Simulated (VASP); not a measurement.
The system is Si.

```xyz
2
Lattice="0.0000 2.7200 2.7200 2.7200 0.0000 2.7200 2.7200 2.7200 0.0000" Properties=species:S:1:pos:R:3 pbc="T T T"
Si    0.0000    0.0000    0.0000
Si    1.3600    1.3600    1.3600
```

- Program: VASP 6.6.1
- Task: relaxation of cell and atoms
- Functional: LDA
- Potentials or basis: VASP PAW LDA potentials, release 64 (Si)
- Cutoff: 500 eV
- k mesh: 10 × 10 × 10
- Occupations: gaussian, width 0.02 eV
- Spin: no spin polarisation

At the start: pressure -1.9 GPa; volume 20.12 Å³/atom.

Task: How do energy, volume and symmetry change on relaxing?

Result: Over 3 steps the energy falls by 2.5 meV/atom and the volume is 19.71 Å³/atom (-2.0 %); space group Fd-3m (No. 227, to 0.1 Å) before and after.

Step by step:
| step | energy change (eV) | largest force (eV/Å) | pressure (GPa) | volume (Å³) |
| --- | --- | --- | --- | --- |
| 1 | 0.0000 | 0.0000 | -1.90 | 40.25 |
| 2 | -0.0025 | 0.0000 | 1.42 | 38.87 |
| 3 | -0.0050 | 0.0000 | 0.00 | 39.43 |

Final structure:
```xyz
2
Lattice="0.0000 2.7014 2.7014 2.7014 0.0000 2.7014 2.7014 2.7014 0.0000" Properties=species:S:1:pos:R:3 pbc="T T T"
Si    0.0000    0.0000    0.0000
Si    1.3507    1.3507    1.3507
```

Time and hardware: the LDA cell relaxation behind this (2 atoms in its input) took 16 s of wall time on one MPI rank of Intel Xeon (Emerald Rapids). Command: `mpirun -np 1 vasp_std > vasp.out`. The host was shared, so the time is rough.
